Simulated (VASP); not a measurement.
# GeSe (Pnma) in VASP: notebook

GeSe is run at these levels: PBE, LDA; tasks: single point.

Program: VASP 6.6.1. These are calculated values, not measurements. Logs are shortened: lines on timing, memory, paths and dates and some standing lists are left out, and cuts for length are marked.

### 1 The cell of the first run

It takes space group Pnma (No. 62, orthorhombic). The conventional cell has a = 11.010 Å, b = 3.804 Å, c = 4.536 Å, α = 90.00°, β = 90.00°, γ = 90.00°. Within 3.6 Å of Ge (site symmetry m) lie 6 Se at 2.56 to 3.51 Å and 2 Ge at 3.51 Å. Within 3.9 Å of Se (site symmetry m) lie 6 Ge at 2.56 to 3.51 Å and 8 Se at 3.71 to 3.80 Å.

### 2 Single point, PBE

The input, INCAR:

```
ALGO = Normal
EDIFF = 1E-6
ENCUT = 500
GGA = PE
GGA_COMPAT = F
ISIF = 2
ISMEAR = 0
LASPH = T
LCHARG = F
LREAL = F
LWAVE = F
NBANDS = 50
NELM = 120
PREC = Accurate
SIGMA = 0.01
```

The input, KPOINTS:

```
k-points
0
Gamma
  2 6 6
```

The input, POSCAR:

```
GeSe
1.0
   11.0103042339      0.0000000000      0.0000000000
    0.0000000000      3.8043314356      0.0000000000
    0.0000000000      0.0000000000      4.5363774520
Ge Se
4 4
Direct
    0.1254375735      0.7500000000      0.8860310481
    0.6254375735      0.7500000000      0.6139689519
    0.3745624265      0.2500000000      0.3860310481
    0.8745624265      0.2500000000      0.1139689519
    0.8516134864      0.7500000000      0.4877997614
    0.3516134864      0.7500000000      0.0122002386
    0.6483865136      0.2500000000      0.9877997614
    0.1483865136      0.2500000000      0.5122002386
```

Potentials or basis: VASP PAW PBE potentials, release 64 (Ge_d, Se).

Command:

```bash
cat potpaw_PBE.64/Ge_d/POTCAR potpaw_PBE.64/Se/POTCAR > POTCAR
mpirun -np 1 vasp_std > vasp.out
```

OUTCAR:

```text
EDIFF = 1E-6
   ENCUT = 500
   GGA = PE
   ISIF = 2
   ISMEAR = 0
   LASPH = T
   LREAL = F
   NELM = 120
   PREC = Accurate

 ion  position               nearest neighbor table
   1  0.125  0.750  0.886-   6 2.56   8 2.56   8 2.56
   2  0.625  0.750  0.614-   5 2.56   7 2.56   7 2.56
   3  0.375  0.250  0.386-   8 2.56   6 2.56   6 2.56
   4  0.875  0.250  0.114-   7 2.56   5 2.56   5 2.56
   5  0.852  0.750  0.488-   2 2.56   4 2.56   4 2.56
   6  0.352  0.750  0.012-   1 2.56   3 2.56   3 2.56
   7  0.648  0.250  0.988-   4 2.56   2 2.56   2 2.56
   8  0.148  0.250  0.512-   3 2.56   1 2.56   1 2.56

  LATTYP: Found a simple orthorhombic cell.
 ALAT       =     3.8043314356
 B/A-ratio  =     1.1924243533
 C/A-ratio  =     2.8941495819

  Lattice vectors:

 A1 = (   0.0000000000,   3.8043314356,   0.0000000000)
 A2 = (   0.0000000000,   0.0000000000,   4.5363774520)
 A3 = (  11.0103042339,   0.0000000000,   0.0000000000)

Analysis of symmetry for initial positions (statically):
=====================================================================
 Subroutine PRICEL returns:
 Original cell was already a primitive cell.

 Routine SETGRP: Setting up the symmetry group for a
 simple orthorhombic supercell.

 Subroutine GETGRP returns: Found  8 space group operations
 (whereof  2 operations were pure point group operations)
 out of a pool of  8 trial point group operations.

The static configuration has the point symmetry S_2 .
 The point group associated with its full space group is D_2h.

Analysis of symmetry for dynamics (positions and initial velocities):
=====================================================================
 Subroutine PRICEL returns:
 Original cell was already a primitive cell.

 Routine SETGRP: Setting up the symmetry group for a
 simple orthorhombic supercell.

 Subroutine GETGRP returns: Found  8 space group operations
 (whereof  2 operations were pure point group operations)
 out of a pool of  8 trial point group operations.

The dynamic configuration has the point symmetry S_2 .
 The point group associated with its full space group is D_2h.

 Subroutine INISYM returns: Found  8 space group operations
 (whereof  2 operations are pure point group operations),
 and found     1 'primitive' translations

----------------------------------------------------------------------------------------

                                     Primitive cell

  volume of cell :     190.0145

  direct lattice vectors                    reciprocal lattice vectors
    11.010304234  0.000000000  0.000000000     0.090824012  0.000000000  0.000000000
     0.000000000  3.804331436  0.000000000     0.000000000  0.262858275  0.000000000
     0.000000000  0.000000000  4.536377452     0.000000000  0.000000000  0.220440210

  length of vectors
    11.010304234  3.804331436  4.536377452     0.090824012  0.262858275  0.220440210

  position of ions in fractional coordinates (direct lattice)
     0.125437574  0.750000000  0.886031048
     0.625437574  0.750000000  0.613968952
     0.374562426  0.250000000  0.386031048
     0.874562426  0.250000000  0.113968952
     0.851613486  0.750000000  0.487799761
     0.351613486  0.750000000  0.012200239
     0.648386514  0.250000000  0.987799761
     0.148386514  0.250000000  0.512200239

  ion indices of the primitive-cell ions
   primitive index   ion index
                 1           1
                 2           2
                 3           3
                 4           4
                 5           5
                 6           6
                 7           7
                 8           8

----------------------------------------------------------------------------------------

 KPOINTS: k-points

Automatic generation of k-mesh.
 Grid dimensions read from file:
 generate k-points for:    2    6    6

 Generating k-lattice:

  Cartesian coordinates                     Fractional coordinates (reciprocal lattice)
     0.045412006  0.000000000  0.000000000     0.500000000  0.000000000  0.000000000
     0.000000000  0.043809713  0.000000000     0.000000000  0.166666667  0.000000000
     0.000000000  0.000000000  0.036740035     0.000000000  0.000000000  0.166666667

  Length of vectors
     0.045412006  0.043809713  0.036740035

  Shift w.r.t. Gamma in fractional coordinates (k-lattice)
     0.000000000  0.000000000  0.000000000

 Subroutine IBZKPT returns following result:
 ===========================================

 Found     32 irreducible k-points:

 Following reciprocal coordinates:
            Coordinates               Weight
  0.000000  0.000000  0.000000      1.000000
  0.500000  0.000000  0.000000      1.000000
  0.000000  0.166667  0.000000      2.000000
  0.500000  0.166667  0.000000      2.000000
  0.000000  0.333333  0.000000      2.000000
  0.500000  0.333333  0.000000      2.000000
[... 16 lines left out ...]
  0.000000  0.500000  0.333333      2.000000
  0.500000  0.500000  0.333333      2.000000
 [... further k-points ...]
   k-points           NKPTS =     32   k-points in BZ     NKDIM =     32   number of bands    NBANDS=     50
   number of dos      NEDOS =    301   number of ions     NIONS =      8
   total plane-waves  NPLWV =  80640
   dimension x,y,z NGX =    80 NGY =   28 NGZ =   36
   dimension x,y,z NGXF=   160 NGYF=   56 NGZF=   72
   ions per type =               4   4
   NGX,Y,Z   is equivalent  to a cutoff of  12.08, 12.24, 13.19 a.u.
   NGXF,Y,Z  is equivalent  to a cutoff of  24.16, 24.47, 26.39 a.u.
 SYSTEM =  unknown system
   PREC   = accura    normal or accurate (medium, high low for compatibility)
   ISTART =      0    job   : 0-new  1-cont  2-samecut
   ICHARG =      2    charge: 1-file 2-atom 10-const
   ISPIN  =      1    spin polarized calculation?
   LNONCOLLINEAR =      F non collinear calculations
   LSORBIT =      F    spin-orbit coupling
   LASPH  =      T    aspherical Exc in radial PAW
   ENCUT  =  500.0 eV  36.75 Ry    6.06 a.u.  20.07  6.94  8.27*2*pi/ulx,y,z
   NELM   =    120;   NELMIN=  2; NELMDL= -5     # of ELM steps
   EDIFF  = 0.1E-05   stopping-criterion for ELM
   LREAL  =      F    real-space projection
   EDIFFG = 0.1E-04   stopping-criterion for IOM
   NSW    =      0    number of steps for IOM
   IBRION =     -1    ionic relax: 0-MD 1-quasi-New 2-CG
   NFREE  =      0    steps in history (QN), initial steepest desc. (CG)
   ISIF   =      2    stress and relaxation
   ISYM   =      2    0-nonsym 1-usesym 2-fastsym
   POTIM  = 0.5000    time-step for ionic-motion
   TEBEG  =    0.0;   TEEND  =   0.0 temperature during run
   PSTRESS=    0.0 pullay stress
   NELECT =      80.0000    total number of electrons
   NUPDOWN=      -1.0000    fix difference up-down
   EMIN   =  10.00;   EMAX   =-10.00  energy-range for DOS
   EFERMI =   0.00;   METHOD = LEGACY
   ISMEAR =     0;   SIGMA  =   0.01  broadening in eV -4-tet -1-fermi 0-gaus
   EFERMI_NEDOS =   21; number of points for ismear=-14 and -15
   IALGO  =     38    algorithm
   IMIX   =      4    mixing-type and parameters
     AMIX     =   0.40;   BMIX     =  1.00
     AMIX_MAG =   1.60;   BMIX_MAG =  1.00
  volume/ion in A,a.u.               =      23.75       160.29
  Fermi-wavevector in a.u.,A,eV,Ry     =   1.226994  2.318683 20.483775  1.505515
  Thomas-Fermi vector in A             =   2.361974
   LORBIT       =      0    0 simple, 1 ext, 2 COOP (PROOUT), +10 PAW based schemes
   GGA     = PE    functional components
   LHFCALC =     F    Hartree Fock is set to
   AEXX    =    0.0000 exact exchange contribution
   IVDW    =     0    specifies the selected vdW correction
   LEPSILON=     F    determine dielectric tensor
   LRPA    =     F    only Hartree local field effects (RPA)
 non-spin polarized calculation
 Gauss-broadening in eV      SIGMA  =   0.01
  energy-cutoff  :      500.00
  volume of cell :      190.01
 maximum number of plane-waves:      4856
   NGX = 41   NGY = 13   NGZ = 17

 number of electron      79.9999998 magnetization

 Free energy of the ion-electron system (eV)
  ---------------------------------------------------
  ext. energy  EPLUGINS =         0.00000000
  ---------------------------------------------------
  free energy    TOTEN  =       -33.79670368 eV

  energy without entropy =      -33.79670368  energy(sigma->0) =      -33.79670368

 E-fermi :   4.1250     XC(G=0):  -9.7417

 val. band max:        4.0589189293   @ k =   0.0000   0.0000   0.0000
 cond. band min:       4.8753899058   @ k =   0.0000   0.0000   0.0000
 fundamental gap:      0.8164709765
 Fermi energy:         4.1250148568

 k-point     1 :       0.0000    0.0000    0.0000
  band No.  band energies     occupation
      1     -20.4805      2.00000
      2     -20.4785      2.00000
      3     -20.4759      2.00000
      4     -20.4753      2.00000
      5     -20.4749      2.00000
      6     -20.4743      2.00000
[... 42 lines left out ...]
     49       9.1075      0.00000
     50       9.5007      0.00000

 k-point     2 :       0.5000    0.0000    0.0000
  band No.  band energies     occupation
      1     -20.4797      2.00000
      2     -20.4797      2.00000
      3     -20.4756      2.00000
      4     -20.4756      2.00000
      5     -20.4745      2.00000
      6     -20.4745      2.00000
[... 42 lines left out ...]
     49       9.2186      0.00000
     50       9.2232      0.00000

 k-point     3 :       0.0000    0.1667    0.0000
  band No.  band energies     occupation
      1     -20.4789      2.00000
      2     -20.4783      2.00000
      3     -20.4772      2.00000
      4     -20.4764      2.00000
      5     -20.4740      2.00000
      6     -20.4738      2.00000
[... 1102 lines left out ...]
     49       8.8040      0.00000
     50       8.8040      0.00000

 k-point    24 :       0.5000    0.5000    0.3333
  band No.  band energies     occupation
      1     -20.4816      2.00000
      2     -20.4816      2.00000
      3     -20.4816      2.00000
      4     -20.4816      2.00000
      5     -20.4685      2.00000
      6     -20.4685      2.00000
[... 42 lines left out ...]
     49       9.5662      0.00000
     50       9.5662      0.00000

 [... further k-points ...]

------------------------ aborting loop because EDIFF is reached ----------------------------------------

  FORCE on cell =-STRESS in cart. coord.  units (eV):
  Direction    XX          YY          ZZ          XY          YZ          ZX
  --------------------------------------------------------------------------------------
  -------------------------------------------------------------------------------------
  Total        2.6620376      3.0798480      2.4123157      0.0000000      0.0000000      0.0000000
  in kB       22.4459459     25.9688676     20.3403241      0.0000000      0.0000000      0.0000000
  external PRESSURE =      22.9183792 kB  Pullay stress =       0.0000000 kB

 VOLUME and BASIS-vectors are now :
 -----------------------------------------------------------------------------
  energy-cutoff  :      500.00
  volume of cell :      190.01
      direct lattice vectors                 reciprocal lattice vectors
    11.010304234  0.000000000  0.000000000     0.090824012  0.000000000  0.000000000
     0.000000000  3.804331436  0.000000000     0.000000000  0.262858275  0.000000000
     0.000000000  0.000000000  4.536377452     0.000000000  0.000000000  0.220440210

 POSITION                                       TOTAL-FORCE (eV/Angst)
 -----------------------------------------------------------------------------------
      1.38111      2.85325      4.01937        -0.213358      0.000000      0.189971
      6.88626      2.85325      2.78519        -0.213358     -0.000000     -0.189971
      4.12405      0.95108      1.75118         0.213358      0.000000      0.189971
      9.62920      0.95108      0.51701         0.213358     -0.000000     -0.189971
      9.37652      2.85325      2.21284         0.139835      0.000000      0.196369
      3.87137      2.85325      0.05534         0.139835     -0.000000     -0.196369
      7.13893      0.95108      4.48103        -0.139835     -0.000000      0.196369
      1.63378      0.95108      2.32353        -0.139835      0.000000     -0.196369
 -----------------------------------------------------------------------------------
    total drift:                                0.000000      0.000000     -0.000000

  FREE ENERGIE OF THE ION-ELECTRON SYSTEM (eV)
  ---------------------------------------------------
  free  energy   TOTEN  =       -33.7967036757 eV

  energy  without entropy=      -33.7967036757  energy(sigma->0) =      -33.79670368
```

Wall time 3.9 min (1 thread of Oxide Virtual Turin-like, shared host); peak memory 0.36 GiB.

What came out:

```
Free energy            : -33.7967 eV
Pressure               : 2.3 GPa
Largest force          : 0.286 eV/Å
Band gap on the k mesh : 0.82 eV
```

Forces on the atoms (eV/Å):
```
Ge  -0.213  0.000  0.190
Ge  -0.213  0.000 -0.190
Ge   0.213  0.000  0.190
Ge   0.213  0.000 -0.190
Se   0.140  0.000  0.196
Se   0.140  0.000 -0.196
Se  -0.140  0.000  0.196
Se  -0.140  0.000 -0.196
```

Stress tensor (GPa, compression positive):
```
2.24 0.00 0.00
0.00 2.60 0.00
0.00 0.00 2.03
```

A k mesh can miss the band edges.

(Part 1 of 2 ends here.)
